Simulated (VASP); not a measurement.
Input of a VASP 6.6.1 run:

Contents of INCAR:

```
PREC = Accurate
ENCUT = 520
EDIFF = 1E-6
ISMEAR = -1
SIGMA = 0.01
LREAL = Auto
LASPH = T
NELM = 200
ALGO = Normal
ISIF = 2
LWAVE = F
LCHARG = F
ISPIN = 2
MAGMOM = 0.05 0 0 0 0.07 0 0.05 0 0 0 0 0.01 0 0 0 0.01 0 0 0.01 0 0 0 0.01 0 0.01 0 0 0 0.02 0 0 0 0.02 0 0
LORBIT = 11
NUPDOWN = 1.0
GGA = PE
NBANDS = 96
GGA_COMPAT = F
```

The input KPOINTS:

```
Automatic mesh
0
Gamma
  1 1 1
```

The input POSCAR:

```
B18N17
1.0
    7.4650312800      0.0000000000      0.0000000000
   -3.7325156400      6.4649067300      0.0000000000
    0.0000000000      0.0000000000      6.4954828800
B N
18 17
Direct
    0.1223015951      0.2176072363      0.2374131460
    0.2221900211      0.1107627404      0.7502842064
    0.1106026793      0.5548644858      0.2568385912
    0.2220875479      0.4439410295      0.7482890013
    0.1147285243      0.8974930102      0.2788724786
    0.2221108035      0.7774551146      0.7540962414
    0.4286563645      0.2182688987      0.2350828580
    0.5554477188      0.1108160612      0.7491931345
    0.4455658677      0.5585513916      0.2579588414
    0.5554557145      0.4439436539      0.7479963770
    0.4440610537      0.8899005211      0.2471732797
    0.5555304865      0.7774455672      0.7504961381
    0.7774344643      0.2220977760      0.2384234648
    0.8889954392      0.1108305951      0.7496588122
    0.7769729504      0.5548919729      0.2558277443
    0.8888331637      0.4440731052      0.7507544839
    0.7781794050      0.8897947152      0.2465539670
    0.8889702221      0.7774637372      0.7542555026
    0.1108642983      0.2220553924      0.7474952044
    0.5505333020      0.4424874925      0.2577832350
    0.1109722644      0.5551410699      0.7520510922
    0.2245646351      0.4422016385      0.2591422503
    0.1108723092      0.8881218366      0.7571058802
    0.2232342476      0.7820644674      0.2605704472
    0.4448073010      0.2220554945      0.7468364067
    0.5485180792      0.1104978363      0.2331593607
    0.4444245097      0.5552535305      0.7484404214
    0.4444109472      0.8884826975      0.7513523778
    0.5562523596      0.7801297119      0.2504720745
    0.7777829919      0.2219567233      0.7482835857
    0.8946091345      0.1104094705      0.2334074408
    0.7777656813      0.5551497197      0.7518034252
    0.8883437194      0.4439409057      0.2503630801
    0.7776945906      0.8884959615      0.7517464205
    0.8911392426      0.7818805452      0.2589899446
```

Potentials or basis: VASP PAW PBE potentials, release 64 (B, N).

Command:

```sh
$ cat potpaw_PBE.64/B/POTCAR potpaw_PBE.64/N/POTCAR > POTCAR
$ mpirun -np 1 vasp_gam > vasp.out
```

Problem. Estimate the largest force.

Solution. 0.025 eV/Å.

Problem. Estimate the pressure.

Solution. 4.0 GPa.

Stress tensor (GPa, compression positive):
```
 1.99  0.08  0.00
 0.08  4.02 -0.09
 0.00 -0.09  5.98
```

Caveat: the k points lie up to 0.97 Å⁻¹ apart, too coarse for converged energies, forces and pressures; the total moment is fixed, so each spin has its own Fermi level and the state may be an excited one.

Time and hardware: the PBE single point behind this (35 atoms in its input) took 2.7 min of wall time on one MPI rank of Intel Xeon 8481C. The host was shared with other jobs, which can slow a run.
